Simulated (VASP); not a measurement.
A run of VASP 6.6.1 is set up as follows.

Contents of INCAR:

```
SYSTEM = WS2
PREC = Accurate ; ENCUT = 600
EDIFF = 1E-6 ; ISMEAR = 0
SIGMA = 0.02 ; LREAL = .FALSE.
LASPH = .TRUE. ; NELM = 60
ALGO = Normal ; ISIF = 3
LWAVE = .FALSE. ; LCHARG = .FALSE.
GGA = PE ; IVDW = 12
IBRION = 2 ; NSW = 100
EDIFFG = -0.002
```

Contents of KPOINTS:

```
regular mesh
0
G
  15 15 4
  0 0 0
```

POSCAR

```
WS2
1.0
    3.1800000000      0.0000000000      0.0000000000
   -1.5900000000      2.7539607840      0.0000000000
    0.0000000000      0.0000000000     12.5000000000
W S
2 4
Direct
    0.3333333333      0.6666666667      0.2500000000
    0.6666666667      0.3333333333      0.7500000000
    0.3333333333      0.6666666667      0.6250000000
    0.6666666667      0.3333333333      0.1250000000
    0.3333333333      0.6666666667      0.8750000000
    0.6666666667      0.3333333333      0.3750000000
```

Potentials or basis: VASP PAW PBE potentials, release 64 (W_sv, S).

Launch:

```sh
$ cat potpaw_PBE.64/W_sv/POTCAR potpaw_PBE.64/S/POTCAR > POTCAR
$ mpirun -np 1 vasp_std > vasp.out
```

(1) Estimate the relaxed cell.

(2) Predict the dispersion energy per atom.

Answers

(1) a = 3.154 Å, b = 3.154 Å, c = 12.141 Å, α = 90.00°, β = 90.00°, γ = 120.00°.

(2) -0.435 eV.

Timing: the PBE+D3(BJ) cell relaxation behind this (6 atoms in its input) needed 73 min of wall time on one MPI rank of virtual AMD Turin. The host was shared, so the time is rough.
